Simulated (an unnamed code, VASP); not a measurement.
**Two plane-wave programs on GaSi20H9C23**

```
CELL_PARAMETERS angstrom
6.16597 0.00000 0.00000
0.00000 8.72000 0.00000
0.00000 0.00000 21.66597
ATOMIC_POSITIONS crystal
Si 0.00000 0.00000 0.11539
Si 0.75000 0.25000 0.18654
Si 0.25000 0.25000 0.18654
Si 0.50000 0.00000 0.11539
Si 0.50049 0.00427 0.25682
Si 0.25232 0.25300 0.33077
Si 0.74818 0.25364 0.33058
Si 0.00057 0.00473 0.25649
Si 0.99985 0.02743 0.38645
Si 0.50108 0.02648 0.38819
Si 0.00000 0.50000 0.11539
Si 0.75000 0.75000 0.18654
Si 0.25000 0.75000 0.18654
Si 0.50000 0.50000 0.11539
Si 0.50055 0.50252 0.25811
Si 0.25182 0.75139 0.32959
Si 0.75137 0.74973 0.33087
Si 0.99903 0.50432 0.25637
Si 0.99487 0.52687 0.38718
Si 0.50715 0.50507 0.40173
C 0.00000 0.37500 0.18654
C 0.50000 0.37500 0.18654
C 0.75000 0.12500 0.11539
C 0.25000 0.12500 0.11539
C 0.49952 0.37736 0.32981
C 0.00090 0.37469 0.32832
C 0.25065 0.12825 0.25807
C 0.75035 0.12839 0.25809
C 0.75106 0.12456 0.39883
C 0.24980 0.12346 0.39915
C 0.00000 0.87500 0.18654
C 0.50000 0.87500 0.18654
C 0.75000 0.62500 0.11539
C 0.25000 0.62500 0.11539
C 0.50130 0.87318 0.32918
C 0.00130 0.87313 0.32801
C 0.25014 0.62653 0.25844
C 0.74921 0.62752 0.25787
C 0.75131 0.62672 0.39987
C 0.25046 0.62475 0.40059
C 0.50309 0.40391 0.47853
C 0.03144 0.63567 0.54668
C 0.45626 0.87236 0.50671
H 0.64064 0.32437 0.48190
H 0.52012 0.48967 0.51569
H 0.35387 0.33750 0.48518
H 0.89089 0.71247 0.55012
H 0.10940 0.62913 0.59217
H 0.97129 0.52183 0.53362
H 0.53367 0.84096 0.55067
H 0.58880 0.86984 0.47226
H 0.38993 0.98828 0.51185
Ga 0.23482 0.71739 0.48505
```

Alike in both runs: task single point; functional PBE; dispersion D4; k mesh 3 × 2 × 1; occupations gaussian, width 0.03 eV; no spin polarisation.

```csv
,VASP,unnamed code
version,VASP 6.6.1,unnamed code
potentials or method,"VASP PAW PBE potentials, release 64 (Si, C, H, Ga_d)","scalar-relativistic, plane waves, PAW"
plane-wave cutoff (eV),520,420
valence electrons in the cell,194,194
```

```csv
,VASP,unnamed code,unnamed code less VASP
rms of the force components (eV/Å),0.621,0.623,+0.0022
```

The unnamed code's warnings: dispersion switch in reach.

Run times:

- unnamed code: 20 s of wall time on 8 threads of an AMD EPYC 7R43 (Zen 3), started by `dft run input.yaml --threads 8 --pin off --max-ram 20480MiB --backend cpu --events-out ev --progress --plain --runs-dir out`.

Each run was timed once on a shared host, so it is rough. A run may also have computed things that aren't shown. The unnamed code was a development build. These times show the scale of the cost.
